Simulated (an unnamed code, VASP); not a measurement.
**Two plane-wave programs on GaO5**

```
Ga O
1.0
     3.41834    0.00000    0.00000
    -1.70917    2.96037    0.00000
     0.00000    0.00000    8.25440
Ga O
1 5
Direct
  0.00000 0.00000 0.50000
  0.33333 0.66667 0.60063
  0.66667 0.33333 0.39937
  0.50000 0.00000 0.00000
  0.00000 0.50000 0.00000
  0.50000 0.50000 0.00000
```

Alike in both runs: functional PBE; k mesh 6 × 6 × 4; occupations gaussian, width 0.1 eV; collinear spin.

The unnamed code relaxed the structure, and its values are those at the end. VASP's run is a single point on that final structure, the one shown.

|  | VASP | unnamed code |
| --- | --- | --- |
| version | VASP 6.6.1 | unnamed code |
| potentials or method | VASP PAW PBE potentials, release 64 (Ga_d, O) | scalar-relativistic, plane waves, PAW |
| plane-wave cutoff (eV) | 600 | 420 |
| valence electrons in the cell | 43 | 43 |

|  | VASP | unnamed code | unnamed code less VASP |
| --- | --- | --- | --- |
| gap on the k mesh at the Fermi level (eV) | none | none | - |
| pressure (GPa) | 0.1 | 0.1 | +0.03 |
| rms of the force components (eV/Å) | 0.012 | 0.000 | -0.0118 |
| net moment per atom (μB) | 0.33 | 0.33 | 0.000 |
| size of the moment on the site where the two differ most (μB) | 0.42 | 0.46 | +0.045 |

Site moments also hang on the region over which each program counts them. A gap of «none» marks a metal or a gap that the smearing closes. The unnamed code's warnings: cell relax basis refresh.

Run times:

|  | unnamed code | VASP |
| --- | --- | --- |
| wall time | 7.9 min | not given |
| run on | 1 thread | 1 core |
| processor | Intel Xeon at 2.5 GHz (Skylake/Cascade Lake) | virtual AMD Turin |
| launch command | `dft run input.yaml --threads 1 --pin off --max-ram 2560MiB --backend cpu --events-out ev --progress --plain --runs-dir out` | `mpirun -np 1 vasp_std > vasp.out` |

Each run was timed once on a shared host, so it is rough. The unnamed code's time covers its whole relaxation, of 34 steps. The unnamed code was a development build. These times show the scale of the cost.
